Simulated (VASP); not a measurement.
Input of a VASP 6.6.1 run:

File INCAR:

```
SYSTEM = Rh
PREC = Accurate
ENCUT = 500
EDIFF = 1E-7
ISMEAR = -1
SIGMA = 0.08
LREAL = .False.
LASPH = .True.
NELM = 120
ALGO = Normal
ISIF = 3
LWAVE = .False.
LCHARG = .False.
GGA = PS
IBRION = 2
NSW = 32
EDIFFG = -0.005
PSTRESS = 520.0
GGA_COMPAT = .False.
NELMIN = 4
```

KPOINTS

```
Automatic mesh
0
Gamma
  16 16 16
  0 0 0
```

POSCAR

```
Rh
1.0
    2.3673200456      0.0000000000      0.0000000000
    0.0000000000      2.3673200456      0.0000000000
    0.0000000000      0.0000000000      2.3673200456
Rh
1
Direct
    0.0000000000      0.0000000000      0.0000000000
```

Potentials or basis: VASP PAW PBE potentials, release 64 (Rh_pv).

Command:

```console
$ cat potpaw_PBE.64/Rh_pv/POTCAR > POTCAR
$ mpirun -np 1 vasp_std > vasp.out
```

Problem. What does it give for the relaxed volume?

Solution. 13.28 Å³/atom.

Problem. What does it give for the band gap on the k mesh?

Solution. Zero (an odd number of electrons rules out a gap without spin polarisation).

Problem. Estimate the relaxed cell.

Solution. a = 2.368 Å, b = 2.368 Å, c = 2.368 Å, α = 90.00°, β = 90.00°, γ = 90.00°.

Final structure:
```cif
data_structure
_symmetry_space_group_name_H-M 'P 1'
_symmetry_Int_Tables_number 1
_cell_length_a 2.3680
_cell_length_b 2.3680
_cell_length_c 2.3680
_cell_angle_alpha 90.000
_cell_angle_beta 90.000
_cell_angle_gamma 90.000
_cell_volume 13.28
loop_
_atom_site_label
_atom_site_type_symbol
_atom_site_fract_x
_atom_site_fract_y
_atom_site_fract_z
_atom_site_occupancy
Rh1 Rh 0.00000 0.00000 0.00000 1
```

Caveat: the cell is relaxed towards a set pressure, so the run minimises the enthalpy, not the energy; the PAW data sets were made with another functional, which shifts forces and pressure a little.

The PBEsol cell relaxation behind this took 34 s on one MPI rank of Intel Xeon 8481C. The host was shared with other jobs, which can slow a run.
